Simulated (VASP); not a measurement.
Cu19W: single point with PBEsol

System: Cu19W, a slab with vacuum.

```
CELL_PARAMETERS angstrom
5.03915 0.00000 0.00000
-2.51957 4.36403 0.00000
0.00000 0.00000 20.22893
ATOMIC_POSITIONS crystal
Cu 0.00000 0.00000 0.29260
Cu 0.00094 0.50047 0.29492
Cu 0.49953 0.99906 0.29492
Cu 0.49953 0.50047 0.29492
Cu 0.33234 0.16617 0.39473
Cu 0.33333 0.66667 0.39764
Cu 0.83383 0.16617 0.39473
Cu 0.83383 0.66766 0.39473
Cu 0.66668 0.83334 0.50000
Cu 0.16666 0.33332 0.50000
Cu 0.16666 0.83334 0.50000
Cu 0.00098 0.50049 0.60526
Cu 0.00000 0.00000 0.60238
Cu 0.49951 0.50049 0.60526
Cu 0.49951 0.99902 0.60526
Cu 0.33333 0.66667 0.70739
Cu 0.33240 0.16620 0.70507
Cu 0.83380 0.66760 0.70507
Cu 0.83380 0.16620 0.70507
W 0.66667 0.33333 0.49999
```

| Item | Value |
| --- | --- |
| Program | VASP 6.6.1 |
| Task | single point |
| Functional | PBEsol |
| Potentials or basis | VASP PAW PBE potentials, release 64 (Cu, W_sv) |
| Cutoff | 520 eV |
| k mesh | 6 × 6 × 1 |
| Occupations | methfessel-paxton, width 0.1 eV |
| Spin | no spin polarisation |

- Largest force: 0.054 eV/Å
- Band gap on the k mesh: zero (an odd number of electrons rules out a gap without spin polarisation)

Forces on the atoms (eV/Å):
```
Cu   0.000  0.000 -0.024
Cu   0.017  0.010 -0.050
Cu   0.000 -0.020 -0.050
Cu  -0.017  0.010 -0.050
Cu  -0.026 -0.015  0.016
Cu   0.000  0.000  0.004
Cu   0.026 -0.015  0.016
Cu   0.000  0.030  0.016
Cu   0.000  0.000  0.000
Cu   0.000  0.000  0.000
Cu   0.000  0.000  0.000
Cu   0.026  0.015 -0.015
Cu   0.000  0.000 -0.005
Cu  -0.026  0.015 -0.015
Cu   0.000 -0.030 -0.015
Cu   0.000  0.000  0.024
Cu  -0.017 -0.010  0.050
Cu   0.000  0.020  0.050
Cu   0.017 -0.010  0.050
W    0.000  0.000  0.000
```

Levels at points of the mesh, in eV from the Fermi level:
```
           k point  band 109  band 110  band 111  band 112  band 113  band 114
(0.00, 0.00, 0.00)     -0.29     -0.26     -0.26      0.37      0.37      1.02
(0.50, 0.00, 0.00)     -0.42     -0.30     -0.19     -0.18      0.23      0.68
```

Wall time 30 min on 1 thread of Oxide Virtual Turin-like Processor, with other jobs on the host, peak memory 0.67 GiB.

Caveat: the PAW data sets were made with another functional, which shifts forces and pressure a little; spin-orbit coupling is left out, which moves the levels of the heavy elements.
